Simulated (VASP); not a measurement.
**PbSe2: single point with PBE**

Crystal: PbSe2.

```
CELL_PARAMETERS angstrom
0.00000 3.53633 3.53633
3.53633 0.00000 3.53633
3.53633 3.53633 0.00000
ATOMIC_POSITIONS crystal
Pb 0.00000 0.00000 0.00000
Se 0.25000 0.25000 0.25000
Se 0.75000 0.75000 0.75000
```

```
Program                : VASP 6.6.1
Task                   : single point
Functional             : PBE
Potentials or basis    : VASP PAW PBE potentials, release 64 (Pb_d, Se)
Cutoff                 : 500 eV
k mesh                 : 4 × 4 × 4
Occupations            : fermi-dirac, width 0.02 eV
Spin                   : collinear spin
Starting moments       : [0.03, 0.26, 0.26] μB
Dipole correction      : no
Further INCAR settings : ALGO = Normal; EDIFF = 1e-06; NBANDS = 24
```

| Quantity | Value |
| --- | --- |
| Pressure | 1.2 GPa |
| Net moment | 0.59 μB per cell |
| Site moments | Pb +0.02; Se +0.18 μB |
| Valence electrons inside the program's atomic spheres | Pb 11.86; Se 3.71 |

Levels at points of the mesh, in eV from the Fermi level:
Spin up:
| k point | band 11 | band 12 | band 13 | band 14 | band 15 | band 16 |
| --- | --- | --- | --- | --- | --- | --- |
| (0.00, 0.00, 0.00) | -2.20 | -1.01 | -1.01 | -1.01 | 2.49 | 2.49 |
| (0.50, 0.00, 0.00) | -2.44 | -1.50 | -1.50 | 0.49 | 4.37 | 4.37 |
| (0.50, 0.50, 0.00) | -1.32 | 0.31 | 0.31 | 0.62 | 2.90 | 5.62 |
Spin down:
```csv
k point,band 11,band 12,band 13,band 14,band 15,band 16
"(0.00, 0.00, 0.00)",-1.99,-0.84,-0.84,-0.84,2.59,2.59
"(0.50, 0.00, 0.00)",-2.27,-1.29,-1.29,0.70,4.46,4.46
"(0.50, 0.50, 0.00)",-1.16,0.55,0.55,0.86,2.93,5.70
```

Run time: 31 s on 1 thread of Intel Xeon 8481C (shared host), peak memory 0.24 GiB.

Caveat: the k points lie up to 0.38 Å⁻¹ apart; a moment this small can come from the mesh or the smearing; the structure was generated, so it needn't be the stable form of PbSe2; spin-orbit coupling is left out, which moves the levels of the heavy elements.
